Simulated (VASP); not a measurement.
A run of VASP 6.6.1 is set up as follows.

The input INCAR:

```
SYSTEM = Na16S7F
ALGO     = Normal         ! electronic algorithm
EDIFF    = 1E-7           ! SCF threshold, eV
ENCUT    = 520            ! plane-wave cutoff, eV
GGA      = PE             ! functional
ISIF     = 2              ! what is computed and relaxed
ISMEAR   = -1             ! smearing method
ISPIN    = 2              ! spin polarisation
LASPH    = .True.         ! aspherical terms in the spheres
LCHARG   = .False.        ! write CHGCAR
LORBIT   = 11             ! projections on sites
LREAL    = Auto         
LWAVE    = .False.        ! write WAVECAR
MAGMOM   = 0 0 0 0 0 0 0 0 0 0 0 0 0 0 0 0 1 0 0 0 0 0 0 0 ! initial moments
NBANDS   = 102            ! bands
NELM     = 150            ! most SCF steps
PREC     = Accurate       ! precision mode
SIGMA    = 0.01           ! smearing width, eV
```

Contents of KPOINTS:

```
k-points
0
Gamma
  3 3 3
  0 0 0
```

Contents of POSCAR:

```
Na16S7F
1.0
    0.0000000000      6.5470000000      6.5470000000
    6.5470000000      0.0000000000      6.5470000000
    6.5470000000      6.5470000000      0.0000000000
Na F S
16 1 7
Direct
    0.1246119314      0.1246119314      0.1246119314
    0.1246119314      0.1246119314      0.6261642058
    0.1246119314      0.6261642058      0.1246119314
    0.1270504273      0.6243165242      0.6243165242
    0.6261642058      0.1246119314      0.1246119314
    0.6243165242      0.1270504273      0.6243165242
    0.6243165242      0.6243165242      0.1270504273
    0.6243165242      0.6243165242      0.6243165242
    0.3756834758      0.3756834758      0.3756834758
    0.3756834758      0.3756834758      0.8729495727
    0.3756834758      0.8729495727      0.3756834758
    0.3738357942      0.8753880686      0.8753880686
    0.8729495727      0.3756834758      0.3756834758
    0.8753880686      0.3738357942      0.8753880686
    0.8753880686      0.8753880686      0.3738357942
    0.8753880686      0.8753880686      0.8753880686
    0.0000000000      0.0000000000      0.0000000000
    0.0000000000      0.0000000000      0.5000000000
    0.0000000000      0.5000000000      0.0000000000
    0.0000000000      0.5000000000      0.5000000000
    0.5000000000      0.0000000000      0.0000000000
    0.5000000000      0.0000000000      0.5000000000
    0.5000000000      0.5000000000      0.0000000000
    0.5000000000      0.5000000000      0.5000000000
```

Potentials or basis: VASP PAW PBE potentials, release 64 (Na_pv, F, S).

Launch:

```console
$ cat potpaw_PBE.64/Na_pv/POTCAR potpaw_PBE.64/F/POTCAR potpaw_PBE.64/S/POTCAR > POTCAR
$ mpirun -np 1 vasp_std > vasp.out
```

Question: Estimate the largest force.

Answer: 0.018 eV/Å.

Question: Predict the net moment.

Answer: 0.10 μB per cell.

Forces in eV/Å, atoms in the order of the input:
```
Na   0.007  0.007  0.007
Na  -0.007 -0.007  0.007
Na  -0.007  0.007 -0.007
Na   0.010 -0.010 -0.010
Na   0.007 -0.007 -0.007
Na  -0.010  0.010 -0.010
Na  -0.010 -0.010  0.010
Na   0.010  0.010  0.010
Na  -0.010 -0.010 -0.010
Na   0.010  0.010 -0.010
Na   0.010 -0.010  0.010
Na  -0.007  0.007  0.007
Na  -0.010  0.010  0.010
Na   0.007 -0.007  0.007
Na   0.007  0.007 -0.007
Na  -0.007 -0.007 -0.007
F    0.000  0.000  0.000
S    0.000  0.000  0.000
S    0.000  0.000  0.000
S    0.000  0.000  0.000
S    0.000  0.000  0.000
S    0.000  0.000  0.000
S    0.000  0.000  0.000
S    0.000  0.000  0.000
```

Cost: the PBE single point behind this (24 atoms in its input) took 28 min of wall time on one MPI rank of Intel Xeon Platinum 8259CL (Skylake/Cascade Lake). The host was shared with other jobs.
